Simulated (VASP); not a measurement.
# HoSiI4 (Cmmm) in VASP: single point with PBE

Aim: the single point of HoSiI4 with PBE.

All numbers are computed with VASP 6.6.1; they aren't measurements. Logs are shortened: lines on timing, memory, paths and dates and some standing lists are left out, and cuts for length are marked.

## Step 1: The cell of the first run

It takes space group Cmmm (No. 65, orthorhombic). The conventional cell has a = 8.377 Å, b = 8.860 Å, c = 6.402 Å, α = 90.00°, β = 90.00°, γ = 90.00°. Ho (site symmetry mmm) has 8 I at 3.05 to 3.61 Å within 4.0 Å. Si (site symmetry mmm) has 2 I at 2.76 Å within 3.6 Å. I (site symmetry m2m) has 1 Si at 2.76 Å and 1 I at 3.34 Å and 2 Ho at 3.61 Å within 3.7 Å. I (site symmetry 2/m) has 2 Ho at 3.05 Å and 4 I at 3.86 Å within 4.0 Å.

The cell was built from a structure type or drawn by symmetry, and may not be a known phase.

## Step 2: Single point, PBE

INCAR reads:

```
SYSTEM = HoSiI4
  PREC = Accurate
  ENCUT = 500
  EDIFF = 1E-6
  ISMEAR = 0
  SIGMA = 0.2
  LREAL = .FALSE.
  LASPH = .TRUE.
  NELM = 200
  ALGO = Normal
  ISIF = 2
  LWAVE = .FALSE.
  LCHARG = .TRUE.
  GGA = PE
  LELF = .TRUE.
  LVHAR = .TRUE.
  NBANDS = 30
  GGA_COMPAT = .FALSE.
  LMAXMIX = 6
```

KPOINTS reads:

```
regular mesh
0
G
  3 3 3
  0 0 0
```

POSCAR reads:

```
HoSiI4
1.0
    4.1884721051     -4.4299589052      0.0000000000
    4.1884721051      4.4299589052      0.0000000000
    0.0000000000      0.0000000000      6.4023219045
Ho Si I
1 1 4
Direct
    0.0000000000      0.0000000000      0.5000000000
    0.5000000000      0.5000000000      0.0000000000
    0.1882883827      0.8117116173      0.0000000000
    0.8117116173      0.1882883827      0.0000000000
    0.0000000000      0.5000000000      0.5000000000
    0.5000000000      0.0000000000      0.5000000000
```

Potentials or basis: VASP PAW PBE potentials, release 64 (Ho_3, Si, I), 4f in core.

The run is started by

```console
$ cat potpaw_PBE.64/Ho_3/POTCAR potpaw_PBE.64/Si/POTCAR potpaw_PBE.64/I/POTCAR > POTCAR
$ mpirun -np 1 vasp_std > vasp.out
```

OUTCAR:

```text
SYSTEM = HoSiI4
   PREC = Accurate
   ENCUT = 500
   EDIFF = 1E-6
   ISMEAR = 0
   LREAL = .FALSE.
   LASPH = .TRUE.
   NELM = 200
   ISIF = 2
   GGA = PE

 ion  position               nearest neighbor table
   1  0.000  0.000  0.500-   5 3.05   6 3.05   5 3.05   6 3.05   3 3.61   4 3.61   3 3.61   4 3.61

   2  0.500  0.500  0.000-   3 2.76   4 2.76
   3  0.188  0.812  0.000-   2 2.76   4 3.34   1 3.61   1 3.61
   4  0.812  0.188  0.000-   2 2.76   3 3.34   1 3.61   1 3.61
   5  0.000  0.500  0.500-   1 3.05   1 3.05
   6  0.500  0.000  0.500-   1 3.05   1 3.05

  LATTYP: Found a base centered orthorhombic cell.
 ALAT       =     8.3769442102
 B/A-ratio  =     1.0576551053
 C/A-ratio  =     0.7642789237

  Lattice vectors:

 A1 = (   4.1884721051,  -4.4299589052,   0.0000000000)
 A2 = (   4.1884721051,   4.4299589052,   0.0000000000)
 A3 = (   0.0000000000,   0.0000000000,   6.4023219045)

Analysis of symmetry for initial positions (statically):
=====================================================================
 Subroutine PRICEL returns:
 Original cell was already a primitive cell.

 Routine SETGRP: Setting up the symmetry group for a
 base centered orthorhombic supercell.

 Subroutine GETGRP returns: Found  8 space group operations
 (whereof  8 operations were pure point group operations)
 out of a pool of  8 trial point group operations.

The static configuration has the point symmetry D_2h.

Analysis of symmetry for dynamics (positions and initial velocities):
=====================================================================
 Subroutine PRICEL returns:
 Original cell was already a primitive cell.

 Routine SETGRP: Setting up the symmetry group for a
 base centered orthorhombic supercell.

 Subroutine GETGRP returns: Found  8 space group operations
 (whereof  8 operations were pure point group operations)
 out of a pool of  8 trial point group operations.

The dynamic configuration has the point symmetry D_2h.

 Subroutine INISYM returns: Found  8 space group operations
 (whereof  8 operations are pure point group operations),
 and found     1 'primitive' translations

----------------------------------------------------------------------------------------

                                     Primitive cell

  volume of cell :     237.5871
[... 80 lines left out ...]
   EDIFF  = 0.1E-05   stopping-criterion for ELM
   LREAL  =      F    real-space projection
   EDIFFG = 0.1E-04   stopping-criterion for IOM
   NSW    =      0    number of steps for IOM
   IBRION =     -1    ionic relax: 0-MD 1-quasi-New 2-CG
   NFREE  =      0    steps in history (QN), initial steepest desc. (CG)
   ISIF   =      2    stress and relaxation
   ISYM   =      2    0-nonsym 1-usesym 2-fastsym
   POTIM  = 0.5000    time-step for ionic-motion
   TEBEG  =    0.0;   TEEND  =   0.0 temperature during run
   PSTRESS=    0.0 pullay stress
   NELECT =      41.0000    total number of electrons
   NUPDOWN=      -1.0000    fix difference up-down
   EMIN   =  10.00;   EMAX   =-10.00  energy-range for DOS
   EFERMI =   0.00;   METHOD = LEGACY
   ISMEAR =     0;   SIGMA  =   0.20  broadening in eV -4-tet -1-fermi 0-gaus
   EFERMI_NEDOS =   21; number of points for ismear=-14 and -15
   IALGO  =     38    algorithm
   IMIX   =      4    mixing-type and parameters
     AMIX     =   0.40;   BMIX     =  1.00
     AMIX_MAG =   1.60;   BMIX_MAG =  1.00
  volume/ion in A,a.u.               =      39.60       267.22
  Fermi-wavevector in a.u.,A,eV,Ry     =   0.911441  1.722374 11.302693  0.830724
  Thomas-Fermi vector in A             =   2.035720
   LORBIT       =      0    0 simple, 1 ext, 2 COOP (PROOUT), +10 PAW based schemes
   GGA     = PE    functional components
   LHFCALC =     F    Hartree Fock is set to
   AEXX    =    0.0000 exact exchange contribution
   IVDW    =     0    specifies the selected vdW correction
   LEPSILON=     F    determine dielectric tensor
   LRPA    =     F    only Hartree local field effects (RPA)
 non-spin polarized calculation
 Gauss-broadening in eV      SIGMA  =   0.20
  energy-cutoff  :      500.00
  volume of cell :      237.59
 maximum number of plane-waves:      6066
 NGX is ok and might be reduce to    48
   NGX = 23   NGY = 23   NGZ = 23

 number of electron      41.0000007 magnetization

 Free energy of the ion-electron system (eV)
  ---------------------------------------------------
  ext. energy  EPLUGINS =         0.00000000
  ---------------------------------------------------
  free energy    TOTEN  =       -17.37574092 eV

  energy without entropy =      -17.27344305  energy(sigma->0) =      -17.32459198

 E-fermi :   3.6094     XC(G=0):  -8.1328

 val. band max:        3.5945839626   @ k =   0.3333   0.3333   0.3333
 cond. band min:       3.6513702200   @ k =   0.3333   0.0000   0.3333
 fundamental gap:      0.0567862574
 Fermi energy:         3.6093708780

 k-point     1 :       0.0000    0.0000    0.0000
  band No.  band energies     occupation
      1     -22.6134      2.00000
      2     -22.5866      2.00000
      3     -22.5514      2.00000
      4     -10.1019      2.00000
      5      -9.4275      2.00000
      6      -9.3398      2.00000
[... 253 lines left out ...]
     29       7.6187      0.00000
     30       7.8633      0.00000

------------------------ aborting loop because EDIFF is reached ----------------------------------------

  FORCE on cell =-STRESS in cart. coord.  units (eV):
  Direction    XX          YY          ZZ          XY          YZ          ZX
  --------------------------------------------------------------------------------------
  -------------------------------------------------------------------------------------
  Total        1.1699274      0.4906387     -0.2829228      0.0000000      0.0000000      0.0000000
  in kB        7.8894490      3.3086403     -1.9079007      0.0000000      0.0000000      0.0000000
  external PRESSURE =       3.0967295 kB  Pullay stress =       0.0000000 kB

 VOLUME and BASIS-vectors are now :
 -----------------------------------------------------------------------------
  energy-cutoff  :      500.00
  volume of cell :      237.59
      direct lattice vectors                 reciprocal lattice vectors
     4.188472105 -4.429958905  0.000000000     0.119375273 -0.112867864  0.000000000
     4.188472105  4.429958905  0.000000000     0.119375273  0.112867864  0.000000000
     0.000000000  0.000000000  6.402321904     0.000000000  0.000000000  0.156193333

 POSITION                                       TOTAL-FORCE (eV/Angst)
 -----------------------------------------------------------------------------------
      0.00000      0.00000      3.20116        -0.000000      0.000000     -0.000000
      4.18847      0.00000      0.00000         0.000000      0.000000     -0.000000
      4.18847      2.76174      0.00000        -0.000000     -0.046759      0.000000
      4.18847     -2.76174      0.00000        -0.000000      0.046759     -0.000000
      2.09424      2.21498      3.20116        -0.000000      0.000000     -0.000000
      2.09424     -2.21498      3.20116        -0.000000      0.000000     -0.000000
 -----------------------------------------------------------------------------------
    total drift:                                0.000000      0.000000     -0.000000

  FREE ENERGIE OF THE ION-ELECTRON SYSTEM (eV)
  ---------------------------------------------------
  free  energy   TOTEN  =       -17.3757409164 eV

  energy  without entropy=      -17.2734430493  energy(sigma->0) =      -17.32459198
```

Run time: 39 s. Hardware: 1 thread of Intel Xeon 6975P-C (Granite Rapids), shared host; peak memory 0.33 GiB.

What came out:

```yaml
Free_energy: -17.3757 eV
Pressure: 0.3 GPa
Largest_force: 0.047 eV/Å
Band_gap_on_the_k_mesh: zero (an odd number of electrons rules out a gap without spin polarisation)
```

Forces on the atoms (eV/Å):
```
Ho   0.000  0.000  0.000
Si   0.000  0.000  0.000
I    0.000 -0.047  0.000
I    0.000  0.047  0.000
I    0.000  0.000  0.000
I    0.000  0.000  0.000
```

Caveat: spin-orbit coupling is left out, which moves the levels of the heavy elements; the 4f electrons are frozen in the core, so they carry no moment and show no levels; an odd number of electrons without spin polarisation forces a metal; a magnetic or distorted state may lie lower; the run has no spin polarisation.
